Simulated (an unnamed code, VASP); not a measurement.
One calculation of Cu3O2, two programs

```
Cu O
1.0
     2.96300    1.71069    2.19579
    -2.96300    1.71069    2.19579
     0.00000   -3.42138    2.19579
Cu O
3 2
Direct
  0.50000 0.00000 0.00000
  0.00000 0.50000 0.00000
  0.00000 0.00000 0.50000
  0.26297 0.26297 0.26297
  0.73703 0.73703 0.73703
```

Alike in both runs: functional PBE; k mesh 12 × 12 × 12; occupations gaussian, width 0.1 eV; no spin polarisation.

The unnamed code relaxed the structure, and its values are those at the end. VASP's run is a single point on that final structure, the one shown.

```csv
,VASP,unnamed code
version,VASP 6.6.1,unnamed code
potentials or method,"VASP PAW PBE potentials, release 64 (Cu, O)","scalar-relativistic, plane waves, PAW"
plane-wave cutoff (eV),520,420
valence electrons in the cell,45,69
```

```tsv
	VASP	unnamed code	unnamed code less VASP
gap on the k mesh at the Fermi level (eV)	none	none	-
pressure (GPa)	0.9	0.0	-0.82
rms of the force components (eV/Å)	0.031	0.001	-0.0304
```

A gap of «none» marks a metal or a gap that the smearing closes. VASP's potentials hold 45 valence electrons a cell and the unnamed code's 69, so a difference there can come from the potentials and not from the codes.

Run times:

|  | unnamed code | VASP |
| --- | --- | --- |
| wall time | 62 s | not given |
| run on | 1 thread | 1 core |
| processor | Intel Xeon Platinum 8488C (Sapphire Rapids) | Intel Xeon 8259CL |
| launch command | `dft run input.yaml --threads 1 --pin off --max-ram 3072MiB --backend cpu --events-out ev --progress --plain --runs-dir out` | `mpirun -np 1 vasp_std > vasp.out` |

Each time is that of a single run on a shared host, so it is rough. The unnamed code's time covers its whole relaxation, of 2 steps. The unnamed code was a development build. These times show the scale of the cost.
